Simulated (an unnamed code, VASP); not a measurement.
MoRu3W: VASP beside the unnamed code

File INCAR:

```
ALGO = Normal
EDIFF = 1E-7
EDIFFG = -0.04
ENCUT = 560
GGA = PE
GGA_COMPAT = False
IBRION = 2
ISIF = 3
ISMEAR = 0
LASPH = True
LCHARG = False
LREAL = False
LWAVE = False
NELM = 120
NELMIN = 4
NSW = 90
PREC = Accurate
SIGMA = 0.1
```

The input KPOINTS:

```
k-points
0
Gamma
  4 4 4
```

File POSCAR:

```
MoRu3W
1.0
    4.3045773700      0.0000000000      0.0000000000
    0.0000000000      4.3045773700      0.0000000000
    0.0000000000      0.0000000000      4.3045773700
Mo Ru W
1 3 1
Direct
    0.0000000000      0.0000000000      0.0000000000
    0.0000000000      0.5000000000      0.5000000000
    0.5000000000      0.0000000000      0.5000000000
    0.5000000000      0.5000000000      0.0000000000
    0.5000000000      0.5000000000      0.5000000000
```

Input for the unnamed code:

```yaml
crystal:
  lattice:
    - [4.30457737, 0.0, 0.0]
    - [0.0, 4.30457737, 0.0]
    - [0.0, 0.0, 4.30457737]
  atoms:
    - { symbol: Mo, position: [0.0, 0.0, 0.0] }
    - { symbol: Ru, position: [0.0, 0.5, 0.5] }
    - { symbol: Ru, position: [0.5, 0.0, 0.5] }
    - { symbol: Ru, position: [0.5, 0.5, 0.0] }
    - { symbol: W, position: [0.5, 0.5, 0.5] }
basis:
  ecutwfc: 420
kpoints:
  mp_grid: { grid: [4, 4, 4] }
hamiltonian:
  xc: pbe
scf:
  occupations: { method: gaussian, width: 0.1 }
  lower_state_search: "off"
output:
  forces: true
  stress: true
  eigenvalues: true
relax:
  adjacent_minimum: "off"
  f_tol: 0.04
  max_steps: 70
  cell: { stress_tol: 0.4 }
```

Change from the starting cell: species swapped into the Ca3GeN type (Pm-3m, No. 221).

Alike in both runs: task relaxation of cell and atoms; functional PBE; k mesh 4 × 4 × 4; occupations gaussian, width 0.1 eV; no spin polarisation.

```csv
,VASP,unnamed code
version,VASP 6.6.1,unnamed code
potentials or method,"VASP PAW PBE potentials, release 64 (Mo_sv, Ru_sv, W_sv), cutoff 560 eV","scalar-relativistic, plane waves, PAW"
valence electrons in the cell,76,76
```

The unnamed code gave:

```
gap on the k mesh at the Fermi level, each at its own relaxed structure (eV)  : none
relaxed volume (Å³/atom)                                                      : 19.34
relaxed length of the cell vector where the two differ most in proportion (Å) : 4.590
```

Q: What did VASP give for the same quantities?

A: gap on the k mesh at the Fermi level, each at its own relaxed structure (eV): none; relaxed volume (Å³/atom): 19.44; relaxed length of the cell vector where the two differ most in proportion (Å): 4.598.

A gap of «none» marks a metal or a gap that the smearing closes.

The k mesh is coarse, so the values compare programs but aren't converged. Spin-orbit coupling is off throughout. Noted on VASP's run: the volume moved by over 15 %.

How long it took:

- unnamed code: 15 s of wall time on 1 thread of an Intel Xeon at 2.7 GHz, started by `dft run input.yaml --threads 1 --pin off --max-ram 2560MiB --backend cpu --events-out ev --progress --plain --runs-dir out`.

Each time is that of a single run on a host shared with other jobs, which can slow it. The unnamed code's time covers its whole relaxation, of 5 steps. The unnamed code was a development build.
